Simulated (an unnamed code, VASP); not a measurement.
## One calculation of GaAs, two programs

The input POSCAR:

```
GaAs
1.0
    0.0000000000      2.9180776483      2.7593695201
    2.9180776483      0.0000000000      2.7593695201
    2.9180776483      2.9180776483      0.0000000000
Ga As
1 1
Direct
    0.0000000000      0.0000000000      0.0000000000
    0.2500000000      0.2500000000      0.2500000000
```

File INCAR.step1:

```
SYSTEM = GaAs
  ALGO = Normal
  EDIFF = 1E-4
  ENCUT = 520
  GGA = PE
  GGA_COMPAT = .FALSE.
  ISMEAR = -1
  LASPH = .TRUE.
  LCHARG = .FALSE.
  LREAL = .FALSE.
  LSORBIT = .TRUE.
  LWAVE = .TRUE.
  MAGMOM = 0 0 0 0 0 0
  NBANDS = 30
  NELM = 150
  PREC = Accurate
  SIGMA = 0.02
```

The input INCAR.step2:

```
SYSTEM = GaAs
  ALGO = Normal
  EDIFF = 1E-7
  ENCUT = 520
  GGA_COMPAT = .FALSE.
  ISIF = 2
  ISMEAR = -1
  ISTART = 1
  LASPH = .TRUE.
  LCHARG = .FALSE.
  LMIXTAU = .TRUE.
  LORBIT = 11
  LORBMOM = .TRUE.
  LREAL = .FALSE.
  LSORBIT = .TRUE.
  LWAVE = .FALSE.
  MAGMOM = 0 0 0 0 0 0
  METAGGA = R2SCAN
  NBANDS = 30
  NELM = 150
  PREC = Accurate
  SIGMA = 0.02
```

KPOINTS

```
k-points
0
G
  8 8 8
  0 0 0
```

Input for the unnamed code:

```yaml
crystal:
  lattice:
    - [0.0, 2.9180776483, 2.7593695201]
    - [2.9180776483, 0.0, 2.7593695201]
    - [2.9180776483, 2.9180776483, 0.0]
  atoms:
    - { symbol: Ga, position: [0.0, 0.0, 0.0] }
    - { symbol: As, position: [0.25, 0.25, 0.25] }
kpoints:
  mp_grid: { grid: [8, 8, 8] }
  band_path:
    path:
      - [0.0, 0.0, 0.0]
      - [-0.5, -0.5, 0.0]
      - [-0.375, -0.375, 0.25]
      - [-0.375, 0.0, 0.375]
      - [0.0, 0.0, 0.5]
      - [-0.5, -0.25, 0.25]
    npoints: 1
hamiltonian:
  xc: r2scan
scf:
  occupations: { method: fermi_dirac, width: 0.02 }
  n_extra_bands: 8
magnetization:
  noncollinear: true
  spin_orbit: true
output:
  forces: true
  stress: true
  eigenvalues: true
  write_density: true
  write_potential: true
  elf: true
  volumetric_format: npy
```

Change from the starting cell: epitaxial_xy strain +3.0%.

Alike in both runs: task single point; functional r2SCAN; k mesh 8 × 8 × 8; occupations fermi-dirac, width 0.02 eV; non-collinear spin, spin-orbit coupling.

|  | VASP | unnamed code |
| --- | --- | --- |
| version | VASP 6.6.1 | unnamed code |
| potentials or method | VASP PAW PBE potentials, release 64 (Ga_d, As) | plane waves, PAW |
| plane-wave cutoff (eV) | 520 | 500 |
| valence electrons in the cell | 18 | 28 |

VASP gave:

| Quantity | Value |
| --- | --- |
| pressure (GPa) | -2.2 |
| traceless stress, the component that is largest in VASP (GPa) | 2.25 |

Question: Which values does the unnamed code return?

Answer: Pressure (GPa): -2.2; traceless stress, the component that is largest in VASP (GPa): 2.24.

VASP's potentials were made for PBE, not for r2SCAN. With one functional, cell and mesh, what is left measures potentials, basis and numerics. VASP's potentials hold 18 valence electrons a cell and the unnamed code's 28, so a difference there can come from the potentials and not from the codes.

Time and hardware:

|  | unnamed code | VASP |
| --- | --- | --- |
| wall time | 5.3 s | not given |
| run on | 2 threads | 1 core |
| processor | AMD EPYC 7R13 (Zen 3) | Intel Xeon Platinum 8275CL (Skylake/Cascade Lake) |
| GPUs | 1 NVIDIA H100 GPU | none |
| launch command | not recorded | `mpirun -np 1 vasp_ncl > vasp.out` |

Each time is that of a single run on a shared host, so it is rough. A time includes anything else that the run computed. The unnamed code was a development build.
